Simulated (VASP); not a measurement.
# Pb (P6_3/mmc) in VASP: further runs

The runs below take Pb through electric field gradients, with PBEsol.

All numbers are computed with VASP 6.6.1; they aren't measurements. Logs are shortened: lines on timing, memory, paths and dates and some standing lists are left out, and cuts for length are marked.

## (1) The cell of the first run

The structure is hexagonal, space group P6_3/mmc (No. 194). Conventional cell: a = 3.548 Å, b = 3.548 Å, c = 5.700 Å, α = 90.00°, β = 90.00°, γ = 120.00°. Within 4.6 Å of Pb (site symmetry -6m2) lie 12 Pb at 3.51 to 3.55 Å.

This isn't the form of Pb at room conditions, which is fcc.

## (2) Electric field gradients, PBEsol (31.07 Å³/atom)

Input file INCAR:

```
PREC     = Accurate       # precision mode
ENCUT    = 520            # plane-wave cutoff, eV
EDIFF    = 1E-8           # SCF threshold, eV
ISMEAR   = -1             # smearing method
SIGMA    = 0.08           # smearing width, eV
LREAL    = F              # projectors in reciprocal space
LASPH    = T              # aspherical terms in the spheres
NELM     = 60             # most SCF steps
ALGO     = Normal         # electronic algorithm
ISIF     = 2              # what is computed and relaxed
LWAVE    = F              # write WAVECAR
LCHARG   = F              # write CHGCAR
GGA      = PS             # functional
LEFG     = T            
NBANDS   = 21             # bands
```

Input file KPOINTS:

```
regular mesh
0
Gamma
  14 14 8
```

Input file POSCAR:

```
Pb
1.0
    3.5482533262      0.0000000000      0.0000000000
   -1.7741266631      3.0728775195      0.0000000000
    0.0000000000      0.0000000000      5.6996356773
Pb
2
Direct
    0.3333333333      0.6666666667      0.2500000000
    0.6666666667      0.3333333333      0.7500000000
```

Potentials or basis: VASP PAW PBE potentials, release 64 (Pb_d).

On the command line:

```console
> cat potpaw_PBE.64/Pb_d/POTCAR > POTCAR
> mpirun -np 1 vasp_std > vasp.out
```

OUTCAR:

```text
PREC = Accurate
   ENCUT = 520
   EDIFF = 1E-8
   ISMEAR = -1
   LREAL = F
   LASPH = T
   NELM = 60
   ISIF = 2
   GGA = PS

 ion  position               nearest neighbor table
   1  0.333  0.667  0.250-   2 3.51   2 3.51   2 3.51   2 3.51   2 3.51   2 3.51
   2  0.667  0.333  0.750-   1 3.51   1 3.51   1 3.51   1 3.51   1 3.51   1 3.51

  LATTYP: Found a hexagonal cell.
 ALAT       =     3.5482533262
 C/A-ratio  =     1.6063215203

  Lattice vectors:

 A1 = (   3.5482533262,   0.0000000000,   0.0000000000)
 A2 = (  -1.7741266631,   3.0728775195,   0.0000000000)
 A3 = (   0.0000000000,   0.0000000000,   5.6996356773)

Analysis of symmetry for initial positions (statically):
=====================================================================
 Subroutine PRICEL returns:
 Original cell was already a primitive cell.

 Routine SETGRP: Setting up the symmetry group for a
 hexagonal supercell.

 Subroutine GETGRP returns: Found 24 space group operations
 (whereof 12 operations were pure point group operations)
 out of a pool of 24 trial point group operations.

The static configuration has the point symmetry D_3d.
 The point group associated with its full space group is D_6h.

Analysis of symmetry for dynamics (positions and initial velocities):
=====================================================================
 Subroutine PRICEL returns:
 Original cell was already a primitive cell.

 Routine SETGRP: Setting up the symmetry group for a
 hexagonal supercell.

 Subroutine GETGRP returns: Found 24 space group operations
 (whereof 12 operations were pure point group operations)
 out of a pool of 24 trial point group operations.

The dynamic configuration has the point symmetry D_3d.
 The point group associated with its full space group is D_6h.

 Subroutine INISYM returns: Found 24 space group operations
 (whereof 12 operations are pure point group operations),
 and found     1 'primitive' translations

----------------------------------------------------------------------------------------

                                     Primitive cell

  volume of cell :      62.1451

  direct lattice vectors                    reciprocal lattice vectors
     3.548253326  0.000000000  0.000000000     0.281828806  0.162713937  0.000000000
    -1.774126663  3.072877519  0.000000000     0.000000000  0.325427875  0.000000000
     0.000000000  0.000000000  5.699635677     0.000000000  0.000000000  0.175449811

  length of vectors
     3.548253326  3.548253326  5.699635677     0.325427875  0.325427875  0.175449811

  position of ions in fractional coordinates (direct lattice)
     0.333333333  0.666666667  0.250000000
     0.666666667  0.333333333  0.750000000

  ion indices of the primitive-cell ions
   primitive index   ion index
                 1           1
                 2           2

----------------------------------------------------------------------------------------

 KPOINTS: regular mesh

Automatic generation of k-mesh.
 Grid dimensions read from file:
 generate k-points for:   14   14    8

 Generating k-lattice:

  Cartesian coordinates                     Fractional coordinates (reciprocal lattice)
     0.020130629  0.011622424  0.000000000     0.071428571  0.000000000  0.000000000
     0.000000000  0.023244848  0.000000000     0.000000000  0.071428571  0.000000000
     0.000000000  0.000000000  0.021931226     0.000000000  0.000000000  0.125000000

  Length of vectors
     0.023244848  0.023244848  0.021931226

  Shift w.r.t. Gamma in fractional coordinates (k-lattice)
     0.000000000  0.000000000  0.000000000

 Subroutine IBZKPT returns following result:
 ===========================================

 Found    120 irreducible k-points:

 Following reciprocal coordinates:
            Coordinates               Weight
  0.000000  0.000000  0.000000      1.000000
  0.071429  0.000000  0.000000      6.000000
  0.142857  0.000000  0.000000      6.000000
  0.214286  0.000000  0.000000      6.000000
  0.285714  0.000000  0.000000      6.000000
  0.357143 -0.000000  0.000000      6.000000
[... 16 lines left out ...]
  0.285714  0.285714  0.000000      6.000000
  0.357143  0.285714  0.000000      6.000000
 [... further k-points ...]
   k-points           NKPTS =    120   k-points in BZ     NKDIM =    120   number of bands    NBANDS=     21
   number of dos      NEDOS =    301   number of ions     NIONS =      2
   total plane-waves  NPLWV =  32928
   dimension x,y,z NGX =    28 NGY =   28 NGZ =   42
   dimension x,y,z NGXF=    56 NGYF=   56 NGZF=   84
   ions per type =               2
   NGX,Y,Z   is equivalent  to a cutoff of  13.12, 13.12, 12.25 a.u.
   NGXF,Y,Z  is equivalent  to a cutoff of  26.24, 26.24, 24.50 a.u.
 SYSTEM =  unknown system
   PREC   = accura    normal or accurate (medium, high low for compatibility)
   ISTART =      0    job   : 0-new  1-cont  2-samecut
   ICHARG =      2    charge: 1-file 2-atom 10-const
   ISPIN  =      1    spin polarized calculation?
   LNONCOLLINEAR =      F non collinear calculations
   LSORBIT =      F    spin-orbit coupling
   LASPH  =      T    aspherical Exc in radial PAW
   ENCUT  =  520.0 eV  38.22 Ry    6.18 a.u.   6.60  6.60 10.60*2*pi/ulx,y,z
   NELM   =     60;   NELMIN=  2; NELMDL= -5     # of ELM steps
   EDIFF  = 0.1E-07   stopping-criterion for ELM
   LREAL  =      F    real-space projection
   EDIFFG = 0.1E-06   stopping-criterion for IOM
   NSW    =      0    number of steps for IOM
   IBRION =     -1    ionic relax: 0-MD 1-quasi-New 2-CG
   NFREE  =      0    steps in history (QN), initial steepest desc. (CG)
   ISIF   =      2    stress and relaxation
   ISYM   =      2    0-nonsym 1-usesym 2-fastsym
   POTIM  = 0.5000    time-step for ionic-motion
   TEBEG  =    0.0;   TEEND  =   0.0 temperature during run
   PSTRESS=    0.0 pullay stress
   NELECT =      28.0000    total number of electrons
   NUPDOWN=      -1.0000    fix difference up-down
   EMIN   =  10.00;   EMAX   =-10.00  energy-range for DOS
   EFERMI =   0.00;   METHOD = LEGACY
   ISMEAR =    -1;   SIGMA  =   0.08  broadening in eV -4-tet -1-fermi 0-gaus
   EFERMI_NEDOS =   21; number of points for ismear=-14 and -15
   IALGO  =     38    algorithm
   IMIX   =      4    mixing-type and parameters
     AMIX     =   0.40;   BMIX     =  1.00
     AMIX_MAG =   1.60;   BMIX_MAG =  1.00
  volume/ion in A,a.u.               =      31.07       209.69
  Fermi-wavevector in a.u.,A,eV,Ry     =   1.255043  2.371687 21.430976  1.575132
  Thomas-Fermi vector in A             =   2.388819
   LORBIT       =      0    0 simple, 1 ext, 2 COOP (PROOUT), +10 PAW based schemes
   GGA     = PS    functional components
   LHFCALC =     F    Hartree Fock is set to
   AEXX    =    0.0000 exact exchange contribution
   IVDW    =     0    specifies the selected vdW correction
   LEPSILON=     F    determine dielectric tensor
   LRPA    =     F    only Hartree local field effects (RPA)
 non-spin polarized calculation
  energy-cutoff  :      520.00
  volume of cell :       62.15
 maximum number of plane-waves:      1711
 NGX is ok and might be reduce to    28

 number of electron      28.0000000 magnetization

 Free energy of the ion-electron system (eV)
  ---------------------------------------------------
  ext. energy  EPLUGINS =         0.00000000
  ---------------------------------------------------
  free energy    TOTEN  =        -7.96836901 eV

  energy without entropy =       -7.94236575  energy(sigma->0) =       -7.95536738

 E-fermi :   6.7837     XC(G=0): -10.2257

 val. band max:        6.7648811713   @ k =   0.2857   0.2143   0.1250
 cond. band min:       6.7859689182   @ k =   0.2143   0.0714   0.1250
 fundamental gap:      0.0210877469
 Fermi energy:         6.7836553417

 k-point     1 :       0.0000    0.0000    0.0000
  band No.  band energies     occupation
      1     -10.1678      2.00000
      2     -10.1341      2.00000
      3     -10.1231      2.00000
      4     -10.1231      2.00000
      5     -10.1026      2.00000
      6     -10.1026      2.00000
[... 13 lines left out ...]
     20      15.7144      0.00000
     21      18.1965      0.00000

 k-point     2 :       0.0714    0.0000    0.0000
  band No.  band energies     occupation
      1     -10.1654      2.00000
      2     -10.1419      2.00000
      3     -10.1123      2.00000
      4     -10.1104      2.00000
      5     -10.0997      2.00000
      6     -10.0921      2.00000
[... 13 lines left out ...]
     20      16.0362      0.00000
     21      17.7651      0.00000

 k-point     3 :       0.1429    0.0000    0.0000
  band No.  band energies     occupation
      1     -10.1781      2.00000
      2     -10.1345      2.00000
      3     -10.1019      2.00000
      4     -10.0866      2.00000
      5     -10.0829      2.00000
      6     -10.0819      2.00000
[... 13 lines left out ...]
     20      16.9863      0.00000
     21      17.0622      0.00000

 k-point     4 :       0.2143    0.0000    0.0000
  band No.  band energies     occupation
      1     -10.2041      2.00000
      2     -10.1234      2.00000
      3     -10.1094      2.00000
      4     -10.0987      2.00000
      5     -10.0909      2.00000
      6     -10.0378      2.00000
[... 13 lines left out ...]
     20      16.2982      0.00000
     21      17.3344      0.00000

 k-point     5 :       0.2857    0.0000    0.0000
  band No.  band energies     occupation
      1     -10.2316      2.00000
      2     -10.1372      2.00000
      3     -10.1279      2.00000
      4     -10.1152      2.00000
      5     -10.0651      2.00000
      6      -9.9888      2.00000
[... 13 lines left out ...]
     20      15.7369      0.00000
     21      17.0867      0.00000
[... 382 lines left out ...]
     20      16.9771      0.00000
     21      19.0809      0.00000

 k-point    22 :       0.3571    0.2143    0.0000
  band No.  band energies     occupation
      1     -10.2186      2.00000
      2     -10.1765      2.00000
      3     -10.1039      2.00000
      4     -10.0890      2.00000
      5     -10.0391      2.00000
      6     -10.0149      2.00000
[... 13 lines left out ...]
     20      16.8562      0.00000
     21      20.5249      0.00000

 k-point    23 :       0.2857    0.2857    0.0000
  band No.  band energies     occupation
      1     -10.2221      2.00000
      2     -10.1214      2.00000
      3     -10.1167      2.00000
      4     -10.0953      2.00000
      5     -10.0450      2.00000
      6      -9.9998      2.00000
[... 13 lines left out ...]
     20      18.8002      0.00000
     21      18.9772      0.00000

 k-point    24 :       0.3571    0.2857    0.0000
  band No.  band energies     occupation
      1     -10.2280      2.00000
      2     -10.1205      2.00000
      3     -10.0839      2.00000
      4     -10.0836      2.00000
      5     -10.0582      2.00000
      6     -10.0276      2.00000
[... 13 lines left out ...]
     20      18.8241      0.00000
     21      20.8210      0.00000

 [... further k-points ...]
[... 5 lines left out ...]
  --------------------------------------------------------------------------------------
  -------------------------------------------------------------------------------------
  Total       -0.8317796     -0.8317796     -0.3093091      0.0000000     -0.0000000      0.0000000
  in kB      -21.4442993    -21.4442993     -7.9743680      0.0000000     -0.0000000      0.0000000
  external PRESSURE =     -16.9543222 kB  Pullay stress =       0.0000000 kB

 VOLUME and BASIS-vectors are now :
 -----------------------------------------------------------------------------
  energy-cutoff  :      520.00
  volume of cell :       62.15
      direct lattice vectors                 reciprocal lattice vectors
     3.548253326  0.000000000  0.000000000     0.281828806  0.162713937  0.000000000
    -1.774126663  3.072877519  0.000000000     0.000000000  0.325427875  0.000000000
     0.000000000  0.000000000  5.699635677     0.000000000  0.000000000  0.175449811

 POSITION                                       TOTAL-FORCE (eV/Angst)
 -----------------------------------------------------------------------------------
     -0.00000      2.04859      1.42491        -0.000000      0.000000      0.000000
      1.77413      1.02429      4.27473         0.000000      0.000000      0.000000
 -----------------------------------------------------------------------------------
    total drift:                               -0.000000      0.000000     -0.000000

  FREE ENERGIE OF THE ION-ELECTRON SYSTEM (eV)
  ---------------------------------------------------
  free  energy   TOTEN  =        -7.9683690076 eV

  energy  without entropy=       -7.9423657480  energy(sigma->0) =       -7.95536738

 Electric field gradients (V/A^2)
---------------------------------------------------------------------
 ion       V_xx      V_yy      V_zz      V_xy      V_xz      V_yz
---------------------------------------------------------------------
   1      21.019    21.020   -42.038     0.001     0.000    -0.000
   2      21.019    21.020   -42.038     0.001    -0.000     0.000
---------------------------------------------------------------------

 Electric field gradients after diagonalization (V/A^2)
 (convention: |V_zz| > |V_xx| > |V_yy|)
----------------------------------------------------------------------
 ion       V_xx      V_yy      V_zz     asymmetry (V_yy - V_xx)/ V_zz
----------------------------------------------------------------------
   1      21.020    21.018   -42.038       0.000
   2      21.020    21.018   -42.038       0.000
----------------------------------------------------------------------

           NMR quadrupolar parameters

 Cq : quadrupolar parameter    Cq=e*Q*V_zz/h
 eta: asymmetry parameters     (V_yy - V_xx)/ V_zz
 Q  : nuclear electric quadrupole moment in mb (millibarn)
----------------------------------------------------------------------
 ion       Cq(MHz)       eta       Q (mb)
----------------------------------------------------------------------
   1      -0.102       0.000       1.000
   2      -0.102       0.000       1.000
----------------------------------------------------------------------
```

It took 82 s on 1 thread of Intel Xeon Platinum 8488C (Sapphire Rapids), shared host; peak memory 0.26 GiB.

Results:

| Property | Result |
| --- | --- |
| Free energy | -7.9684 eV |
| Pressure | -1.7 GPa |
| Band gap on the k mesh | zero (bands 14 and 15 overlap by 6.99 eV) |
| Largest electric field gradient by atom | Pb -42.0 V/Å² |

Stress tensor (GPa, compression positive):
```
-2.14  0.00  0.00
 0.00 -2.14  0.00
 0.00  0.00 -0.80
```

Electric field gradients, principal values (V/Å²):
```csv
atom,least,middle,greatest (by size)
1 Pb,21.018,21.020,-42.038
2 Pb,21.018,21.020,-42.038
```

Caveat: without QUAD_EFG the Cq values of the log hold for a quadrupole moment of 1 mb, not for the nuclei; the PAW data sets were made with another functional, which shifts forces and pressure a little; spin-orbit coupling is left out, which moves the levels of the heavy elements.

## (3) Electric field gradients, PBEsol (31.07 Å³/atom)

Input file INCAR:

```
SYSTEM = Pb
PREC = Accurate ; ENCUT = 520
EDIFF = 1E-8 ; ISMEAR = -1
SIGMA = 0.08 ; LREAL = .False.
LASPH = .True. ; NELM = 100
ALGO = Normal ; ISIF = 2
LWAVE = .False. ; LCHARG = .False.
GGA = PS ; LEFG = .True.
NBANDS = 21
```

Input file KPOINTS:

```
regular mesh
0
Gamma
  14 14 8
  0 0 0
```

POSCAR is that of step 2.

Potentials or basis: VASP PAW PBE potentials, release 64 (Pb_d).

On the command line:

```console
> cat potpaw_PBE.64/Pb_d/POTCAR > POTCAR
> mpirun -np 1 vasp_std > vasp.out
```

OUTCAR:

```text
SYSTEM = Pb
   PREC = Accurate
   ENCUT = 520
   EDIFF = 1E-8
   ISMEAR = -1
   LREAL = .False.
   LASPH = .True.
   NELM = 100
   ISIF = 2
   GGA = PS

 ion  position               nearest neighbor table
   1  0.333  0.667  0.250-   2 3.51   2 3.51   2 3.51   2 3.51   2 3.51   2 3.51
   2  0.667  0.333  0.750-   1 3.51   1 3.51   1 3.51   1 3.51   1 3.51   1 3.51

  LATTYP: Found a hexagonal cell.
 ALAT       =     3.5482533262
 C/A-ratio  =     1.6063215203

  Lattice vectors:

 A1 = (   3.5482533262,   0.0000000000,   0.0000000000)
 A2 = (  -1.7741266631,   3.0728775195,   0.0000000000)
 A3 = (   0.0000000000,   0.0000000000,   5.6996356773)

Analysis of symmetry for initial positions (statically):
=====================================================================
 Subroutine PRICEL returns:
 Original cell was already a primitive cell.

 Routine SETGRP: Setting up the symmetry group for a
 hexagonal supercell.
[... 767 lines left out ...]
  volume of cell :       62.15
      direct lattice vectors                 reciprocal lattice vectors
     3.548253326  0.000000000  0.000000000     0.281828806  0.162713937  0.000000000
    -1.774126663  3.072877519  0.000000000     0.000000000  0.325427875  0.000000000
     0.000000000  0.000000000  5.699635677     0.000000000  0.000000000  0.175449811

 POSITION                                       TOTAL-FORCE (eV/Angst)
 -----------------------------------------------------------------------------------
     -0.00000      2.04859      1.42491        -0.000000      0.000000      0.000000
      1.77413      1.02429      4.27473         0.000000      0.000000      0.000000
 -----------------------------------------------------------------------------------
    total drift:                               -0.000000      0.000000     -0.000000

  FREE ENERGIE OF THE ION-ELECTRON SYSTEM (eV)
  ---------------------------------------------------
  free  energy   TOTEN  =        -7.9683690076 eV

  energy  without entropy=       -7.9423657480  energy(sigma->0) =       -7.95536738

 Electric field gradients (V/A^2)
---------------------------------------------------------------------
 ion       V_xx      V_yy      V_zz      V_xy      V_xz      V_yz
---------------------------------------------------------------------
   1      21.019    21.020   -42.038     0.001     0.000    -0.000
   2      21.019    21.020   -42.038     0.001    -0.000     0.000
---------------------------------------------------------------------

 Electric field gradients after diagonalization (V/A^2)
 (convention: |V_zz| > |V_xx| > |V_yy|)
----------------------------------------------------------------------
 ion       V_xx      V_yy      V_zz     asymmetry (V_yy - V_xx)/ V_zz
----------------------------------------------------------------------
   1      21.020    21.018   -42.038       0.000
   2      21.020    21.018   -42.038       0.000
----------------------------------------------------------------------

           NMR quadrupolar parameters

 Cq : quadrupolar parameter    Cq=e*Q*V_zz/h
 eta: asymmetry parameters     (V_yy - V_xx)/ V_zz
 Q  : nuclear electric quadrupole moment in mb (millibarn)
----------------------------------------------------------------------
 ion       Cq(MHz)       eta       Q (mb)
----------------------------------------------------------------------
   1      -0.102       0.000       1.000
   2      -0.102       0.000       1.000
----------------------------------------------------------------------
```

It took 96 s on 1 thread of Intel Xeon Platinum 8488C (Sapphire Rapids), shared host; peak memory 0.26 GiB.

What came out:

* Free energy: -7.9684 eV
* Pressure: -1.7 GPa
* Band gap on the k mesh: zero (bands 14 and 15 overlap by 6.99 eV)
* Largest electric field gradient by atom: Pb -42.0 V/Å²

Stress tensor (GPa, compression positive):
```
-2.14  0.00  0.00
 0.00 -2.14  0.00
 0.00  0.00 -0.80
```

Electric field gradients, principal values (V/Å²):
```tsv
atom	least	middle	greatest (by size)
1 Pb	21.018	21.020	-42.038
2 Pb	21.018	21.020	-42.038
```

Caveat: without QUAD_EFG the Cq values of the log hold for a quadrupole moment of 1 mb, not for the nuclei; the PAW data sets were made with another functional, which shifts forces and pressure a little; spin-orbit coupling is left out, which moves the levels of the heavy elements.

The gap in the log of VASP goes by the Fermi energy; the results here count the filled bands.